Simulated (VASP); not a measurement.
Set up this calculation in VASP 6.6.1, as the native input.

```yaml
Task: single point
Functional: PBEsol
Potentials_or_basis: VASP PAW PBE potentials, release 64 (Pa, Cu, Ge_d)
Cutoff: 520 eV
k_mesh: 10 × 10 × 8
Occupations: gaussian, width 0.05 eV
Spin: collinear spin
Starting_moments: "[0.05, 0.0, 0.0] μB"
Dipole_correction: no
Further_INCAR_settings: ALGO = Normal; EDIFF = 1e-06; NBANDS = 30
```

The structure of PaCuGe lies in POSCAR:

```
PaCuGe
1.0
    4.0747738879      0.0000000000      0.0000000000
   -2.0373869440      3.5288577016      0.0000000000
    0.0000000000      0.0000000000      3.8530406865
Pa Cu Ge
1 1 1
Direct
    0.0000000000      0.0000000000      0.0000000000
    0.6666666667      0.3333333333      0.5000000000
    0.3333333333      0.6666666667      0.5000000000
```

These files were run (other wordings do the same):

INCAR

```
ALGO = Normal
EDIFF = 1E-6
ENCUT = 520
GGA = PS
ISIF = 2
ISMEAR = 0
ISPIN = 2
LASPH = True
LCHARG = False
LMAXMIX = 6
LORBIT = 11
LREAL = False
LWAVE = False
MAGMOM = 0.05 0 0
NBANDS = 30
NELM = 150
PREC = Accurate
SIGMA = 0.05
```

KPOINTS

```
k-points
0
Gamma
  10 10 8
```

Potentials or basis: VASP PAW PBE potentials, release 64 (Pa, Cu, Ge_d).

Run with:

```sh
$ cat potpaw_PBE.64/Pa/POTCAR potpaw_PBE.64/Cu/POTCAR potpaw_PBE.64/Ge_d/POTCAR > POTCAR
$ mpirun -np 1 vasp_std > vasp.out
```

Results of the run:

```json
{"Pressure": "-0.1 GPa", "Band gap on the k mesh": "zero (filled and empty bands overlap)", "Net moment": "0.00 μB per cell", "Valence electrons inside the program's atomic spheres": "Pa 10.53; Cu 10.16; Ge 12.56"}
```

Caveat: the PAW data sets were made with another functional, which shifts forces and pressure a little; spin-orbit coupling is left out, which moves the levels of the heavy elements.

It took 8.3 min on 1 thread of AMD EPYC 7R13 Processor (Zen 3), on a shared host, peak memory 0.32 GiB.
